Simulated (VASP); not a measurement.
# Si2MoN4 in VASP: single point with PBE

Aim: the single point of Si2MoN4 with PBE.

Everything below comes from runs of VASP 6.6.1. Logs are shortened: lines on timing, memory, paths and dates and some standing lists are left out, and cuts for length are marked.

### 1 The cell of the first run

The cell holds a slab with vacuum, 7 atoms: a = 2.969 Å, b = 2.969 Å, c = 30.000 Å, α = 90.00°, β = 90.00°, γ = 120.00°.

### 2 Single point, PBE

INCAR

```
SYSTEM = Si2MoN4
PREC = Accurate ; ENCUT = 520
EDIFF = 1E-6 ; ISMEAR = 0
SIGMA = 0.04 ; LREAL = .False.
LASPH = .True. ; NELM = 120
ALGO = Normal ; ISIF = 2
LWAVE = .False. ; LCHARG = .False.
LDIPOL = .True. ; IDIPOL = 3
DIPOL = 0.5 0.5 0.633 ; GGA = PE
NBANDS = 30 ; GGA_COMPAT = .False.
NELMDL = -8
```

KPOINTS

```
Automatic mesh
0
Gamma
  12 12 1
  0 0 0
```

POSCAR

```
Si2MoN4
1.0
    2.9692482694      0.0000000000      0.0000000000
   -1.4846241347      2.5714444314      0.0000000000
    0.0000000000      0.0000000000     30.0000000000
N Si Mo
4 2 1
Direct
    0.6666666667      0.3333333333      0.5180978003
    0.3333333333      0.6666666667      0.5925145921
    0.3333333333      0.6666666667      0.6744520787
    0.6666666667      0.3333333333      0.7489836185
    0.3333333333      0.6666666667      0.5340321539
    0.3333333333      0.6666666667      0.7328283503
    0.0000000000      0.0000000000      0.6334777322
```

Potentials or basis: VASP PAW PBE potentials, release 64 (N, Si, Mo_sv).

Started as:

```sh
$ cat potpaw_PBE.64/N/POTCAR potpaw_PBE.64/Si/POTCAR potpaw_PBE.64/Mo_sv/POTCAR > POTCAR
$ mpirun -np 1 vasp_std > vasp.out
```

OUTCAR:

```text
SYSTEM = Si2MoN4
   PREC = Accurate
   ENCUT = 520
   EDIFF = 1E-6
   ISMEAR = 0
   LREAL = .False.
   LASPH = .True.
   NELM = 120
   ISIF = 2
   GGA = PE
   NELMDL = -8

 ion  position               nearest neighbor table
   1  0.667  0.333  0.518-   5 1.78   5 1.78   5 1.78
   2  0.333  0.667  0.593-   5 1.75   7 2.11   7 2.11   7 2.11
   3  0.333  0.667  0.674-   6 1.75   7 2.11   7 2.11   7 2.11
   4  0.667  0.333  0.749-   6 1.78   6 1.78   6 1.78
   5  0.333  0.667  0.534-   2 1.75   1 1.78   1 1.78   1 1.78
   6  0.333  0.667  0.733-   3 1.75   4 1.78   4 1.78   4 1.78
   7  0.000  0.000  0.633-   2 2.11   2 2.11   2 2.11   3 2.11   3 2.11   3 2.11

  LATTYP: Found a hexagonal cell.
 ALAT       =     2.9692482694
 C/A-ratio  =    10.1035673942

  Lattice vectors:

 A1 = (   2.9692482694,   0.0000000000,   0.0000000000)
 A2 = (  -1.4846241347,   2.5714444314,   0.0000000000)
 A3 = (   0.0000000000,   0.0000000000,  30.0000000000)

Analysis of symmetry for initial positions (statically):
=====================================================================
 Subroutine PRICEL returns:
 Original cell was already a primitive cell.

 Routine SETGRP: Setting up the symmetry group for a
 hexagonal supercell.

 Subroutine GETGRP returns: Found  6 space group operations
 (whereof  6 operations were pure point group operations)
 out of a pool of 24 trial point group operations.

The static configuration has the point symmetry C_3v.

Analysis of symmetry for dynamics (positions and initial velocities):
=====================================================================
 Subroutine PRICEL returns:
 Original cell was already a primitive cell.

 Routine SETGRP: Setting up the symmetry group for a
 hexagonal supercell.

 Subroutine GETGRP returns: Found  6 space group operations
 (whereof  6 operations were pure point group operations)
 out of a pool of 24 trial point group operations.

The dynamic configuration has the point symmetry C_3v.

 Subroutine INISYM returns: Found  6 space group operations
 (whereof  6 operations are pure point group operations),
 and found     1 'primitive' translations

----------------------------------------------------------------------------------------

                                     Primitive cell

  volume of cell :     229.0577

  direct lattice vectors                    reciprocal lattice vectors
     2.969248269  0.000000000  0.000000000     0.336785580  0.194443245  0.000000000
    -1.484624135  2.571444431  0.000000000     0.000000000  0.388886490  0.000000000
     0.000000000  0.000000000 30.000000000     0.000000000  0.000000000  0.033333333

  length of vectors
     2.969248269  2.969248269 30.000000000     0.388886490  0.388886490  0.033333333

  position of ions in fractional coordinates (direct lattice)
     0.666666667  0.333333333  0.518097800
     0.333333333  0.666666667  0.592514592
     0.333333333  0.666666667  0.674452079
     0.666666667  0.333333333  0.748983618
     0.333333333  0.666666667  0.534032154
     0.333333333  0.666666667  0.732828350
     0.000000000  0.000000000  0.633477732

  ion indices of the primitive-cell ions
   primitive index   ion index
                 1           1
                 2           2
                 3           3
                 4           4
                 5           5
                 6           6
                 7           7

----------------------------------------------------------------------------------------

 KPOINTS: Automatic mesh

Automatic generation of k-mesh.
 Grid dimensions read from file:
 generate k-points for:   12   12    1

 Generating k-lattice:

  Cartesian coordinates                     Fractional coordinates (reciprocal lattice)
     0.028065465  0.016203604  0.000000000     0.083333333 -0.000000000  0.000000000
     0.000000000  0.032407208  0.000000000     0.000000000  0.083333333  0.000000000
     0.000000000  0.000000000  0.033333333     0.000000000  0.000000000  1.000000000

  Length of vectors
     0.032407208  0.032407208  0.033333333

  Shift w.r.t. Gamma in fractional coordinates (k-lattice)
     0.000000000  0.000000000  0.000000000

 Subroutine IBZKPT returns following result:
 ===========================================

 Found     19 irreducible k-points:

 Following reciprocal coordinates:
            Coordinates               Weight
  0.000000  0.000000  0.000000      1.000000
  0.083333  0.000000  0.000000      6.000000
  0.166667  0.000000  0.000000      6.000000
  0.250000  0.000000  0.000000      6.000000
  0.333333  0.000000  0.000000      6.000000
  0.416667 -0.000000  0.000000      6.000000
[... 11 lines left out ...]
  0.333333  0.250000  0.000000     12.000000
  0.333333  0.333333  0.000000      2.000000
   k-points           NKPTS =     19   k-points in BZ     NKDIM =     19   number of bands    NBANDS=     30
   number of dos      NEDOS =    301   number of ions     NIONS =      7
   total plane-waves  NPLWV = 129024
   dimension x,y,z NGX =    24 NGY =   24 NGZ =  224
   dimension x,y,z NGXF=    48 NGYF=   48 NGZF=  448
   ions per type =               4   2   1
   NGX,Y,Z   is equivalent  to a cutoff of  13.44, 13.44, 12.41 a.u.
   NGXF,Y,Z  is equivalent  to a cutoff of  26.87, 26.87, 24.83 a.u.
 SYSTEM =  Si2MoN4
   PREC   = accura    normal or accurate (medium, high low for compatibility)
   ISTART =      0    job   : 0-new  1-cont  2-samecut
   ICHARG =      2    charge: 1-file 2-atom 10-const
   ISPIN  =      1    spin polarized calculation?
   LNONCOLLINEAR =      F non collinear calculations
   LSORBIT =      F    spin-orbit coupling
   LASPH  =      T    aspherical Exc in radial PAW
   ENCUT  =  520.0 eV  38.22 Ry    6.18 a.u.   5.52  5.52 55.78*2*pi/ulx,y,z
   NELM   =    120;   NELMIN=  2; NELMDL= -8     # of ELM steps
   EDIFF  = 0.1E-05   stopping-criterion for ELM
   LREAL  =      F    real-space projection
   EDIFFG = 0.1E-04   stopping-criterion for IOM
   NSW    =      0    number of steps for IOM
   IBRION =     -1    ionic relax: 0-MD 1-quasi-New 2-CG
   NFREE  =      0    steps in history (QN), initial steepest desc. (CG)
   ISIF   =      2    stress and relaxation
   ISYM   =      2    0-nonsym 1-usesym 2-fastsym
   POTIM  = 0.5000    time-step for ionic-motion
   TEBEG  =    0.0;   TEEND  =   0.0 temperature during run
   PSTRESS=    0.0 pullay stress
   NELECT =      42.0000    total number of electrons
   NUPDOWN=      -1.0000    fix difference up-down
   EMIN   =  10.00;   EMAX   =-10.00  energy-range for DOS
   EFERMI =   0.00;   METHOD = LEGACY
   ISMEAR =     0;   SIGMA  =   0.04  broadening in eV -4-tet -1-fermi 0-gaus
   EFERMI_NEDOS =   21; number of points for ismear=-14 and -15
   IALGO  =     38    algorithm
   IMIX   =      4    mixing-type and parameters
     AMIX     =   0.40;   BMIX     =  1.00
     AMIX_MAG =   1.60;   BMIX_MAG =  1.00
  volume/ion in A,a.u.               =      32.72       220.82
  Fermi-wavevector in a.u.,A,eV,Ry     =   0.930057  1.757553 11.769125  0.865006
  Thomas-Fermi vector in A             =   2.056405
   LORBIT       =      0    0 simple, 1 ext, 2 COOP (PROOUT), +10 PAW based schemes
   GGA     = PE    functional components
   LHFCALC =     F    Hartree Fock is set to
   AEXX    =    0.0000 exact exchange contribution
   IVDW    =     0    specifies the selected vdW correction
   LEPSILON=     F    determine dielectric tensor
   LRPA    =     F    only Hartree local field effects (RPA)
 non-spin polarized calculation
 Gauss-broadening in eV      SIGMA  =   0.04
  energy-cutoff  :      520.00
  volume of cell :      229.06
 maximum number of plane-waves:      6253
 NGX is ok and might be reduce to    24
   NGX = 11   NGY = 11   NGZ =111

 dipolmoment           0.000000      0.000000     -0.000002 electrons x Angstroem

 number of electron      42.0000007 magnetization

 dipolmoment           0.000000      0.000000      0.003311 electrons x Angstroem

 Free energy of the ion-electron system (eV)
  ---------------------------------------------------
  ext. energy  EPLUGINS =         0.00000000
  ---------------------------------------------------
  free energy    TOTEN  =       -61.61000446 eV

  energy without entropy =      -61.61000446  energy(sigma->0) =      -61.61000446

 E-fermi :  -0.4022     XC(G=0):  -4.0849

 val. band max:       -0.7351173204   @ k =   0.0000   0.0000   0.0000
 cond. band min:       0.5638405674   @ k =   0.3333   0.3333   0.0000
 fundamental gap:      1.2989578878
 Fermi energy:        -0.4021805743

 k-point     1 :       0.0000    0.0000    0.0000
  band No.  band energies     occupation
      1     -62.2947      2.00000
      2     -36.3652      2.00000
      3     -36.0727      2.00000
      4     -36.0727      2.00000
      5     -19.2750      2.00000
      6     -19.1533      2.00000
[... 22 lines left out ...]
     29       4.1933      0.00000
     30       4.5689      0.00000

 k-point     2 :       0.0833    0.0000    0.0000
  band No.  band energies     occupation
      1     -62.2887      2.00000
      2     -36.3549      2.00000
      3     -36.1248      2.00000
      4     -36.0839      2.00000
      5     -19.1674      2.00000
      6     -19.0505      2.00000
[... 22 lines left out ...]
     29       4.3696      0.00000
     30       4.7359      0.00000

 k-point     3 :       0.1667    0.0000    0.0000
  band No.  band energies     occupation
      1     -62.2720      2.00000
      2     -36.3268      2.00000
      3     -36.2654      2.00000
      4     -36.1145      2.00000
      5     -18.8533      2.00000
      6     -18.7496      2.00000
[... 22 lines left out ...]
     29       4.7696      0.00000
     30       5.1718      0.00000

 k-point     4 :       0.2500    0.0000    0.0000
  band No.  band energies     occupation
      1     -62.2492      2.00000
      2     -36.4532      2.00000
      3     -36.2881      2.00000
      4     -36.1561      2.00000
      5     -18.3619      2.00000
      6     -18.2774      2.00000
[... 22 lines left out ...]
     29       5.1739      0.00000
     30       5.8797      0.00000

 k-point     5 :       0.3333    0.0000    0.0000
  band No.  band energies     occupation
      1     -62.2263      2.00000
      2     -36.6363      2.00000
      3     -36.2491      2.00000
      4     -36.1973      2.00000
      5     -17.7554      2.00000
      6     -17.6918      2.00000
[... 22 lines left out ...]
     29       5.8284      0.00000
     30       6.6240      0.00000
[... 361 lines left out ...]
     29       6.7751      0.00000
     30       6.9441      0.00000

 k-point    17 :       0.2500    0.2500    0.0000
  band No.  band energies     occupation
      1     -62.2033      2.00000
      2     -36.6809      2.00000
      3     -36.3819      2.00000
      4     -36.2099      2.00000
      5     -16.9924      2.00000
      6     -16.9395      2.00000
[... 22 lines left out ...]
     29       6.0181      0.00000
     30       7.2046      0.00000

 k-point    18 :       0.3333    0.2500    0.0000
  band No.  band energies     occupation
      1     -62.1948      2.00000
      2     -36.6909      2.00000
      3     -36.4548      2.00000
      4     -36.1955      2.00000
      5     -16.5989      2.00000
      6     -16.5412      2.00000
[... 22 lines left out ...]
     29       6.2538      0.00000
     30       7.4039      0.00000

 k-point    19 :       0.3333    0.3333    0.0000
  band No.  band energies     occupation
      1     -62.1917      2.00000
      2     -36.6414      2.00000
      3     -36.5358      2.00000
      4     -36.1902      2.00000
      5     -16.4369      2.00000
      6     -16.3751      2.00000
[... 22 lines left out ...]
     29       6.0237      0.00000
     30       8.1879      0.00000

------------------------ aborting loop because EDIFF is reached ----------------------------------------

 vacuum level on the upper side and lower side of the slab       (xc-potential included)         0.029        -0.047

  FORCE on cell =-STRESS in cart. coord.  units (eV):
  Direction    XX          YY          ZZ          XY          YZ          ZX
  --------------------------------------------------------------------------------------
  -------------------------------------------------------------------------------------
  Total       -6.0475266     -6.0475266     -0.0221852      0.0000000     -0.0000000      0.0000000
  in kB      -42.3003015    -42.3003015     -0.1551774      0.0000000     -0.0000000      0.0000000
  external PRESSURE =     -28.2519268 kB  Pullay stress =       0.0000000 kB

 VOLUME and BASIS-vectors are now :
 -----------------------------------------------------------------------------
  energy-cutoff  :      520.00
  volume of cell :      229.06
      direct lattice vectors                 reciprocal lattice vectors
     2.969248269  0.000000000  0.000000000     0.336785580  0.194443245  0.000000000
    -1.484624135  2.571444431  0.000000000     0.000000000  0.388886490  0.000000000
     0.000000000  0.000000000 30.000000000     0.000000000  0.000000000  0.033333333

 POSITION                                       TOTAL-FORCE (eV/Angst)
 -----------------------------------------------------------------------------------
      1.48462      0.85715     15.54293        -0.000000      0.000000     -0.085023
     -0.00000      1.71430     17.77544        -0.000000      0.000000     -0.122749
     -0.00000      1.71430     20.23356         0.000000     -0.000000      0.053058
      1.48462      0.85715     22.46951        -0.000000     -0.000000     -0.010257
     -0.00000      1.71430     16.02096         0.000000     -0.000000      0.155057
     -0.00000      1.71430     21.98485         0.000000      0.000000      0.010534
      0.00000      0.00000     19.00433         0.000000     -0.000000     -0.000620
 -----------------------------------------------------------------------------------
    total drift:                               -0.000000     -0.000000      0.000278

  FREE ENERGIE OF THE ION-ELECTRON SYSTEM (eV)
  ---------------------------------------------------
  free  energy   TOTEN  =       -61.6100044627 eV

  energy  without entropy=      -61.6100044627  energy(sigma->0) =      -61.61000446

 vacuum level on the upper side and lower side of the slab         4.389         4.311
```

Wall time 4.7 min (1 thread of Intel Xeon (Emerald Rapids), shared host); peak memory 0.42 GiB.

What came out:

```yaml
Free_energy: -61.6100 eV
Largest_force: 0.155 eV/Å
Band_gap_on_the_k_mesh: 1.30 eV (least direct gap 1.78 eV)
```

Forces on the atoms (eV/Å):
```
N    0.000  0.000 -0.085
N    0.000  0.000 -0.123
N    0.000  0.000  0.053
N    0.000  0.000 -0.010
Si   0.000  0.000  0.155
Si   0.000  0.000  0.011
Mo   0.000  0.000 -0.001
```
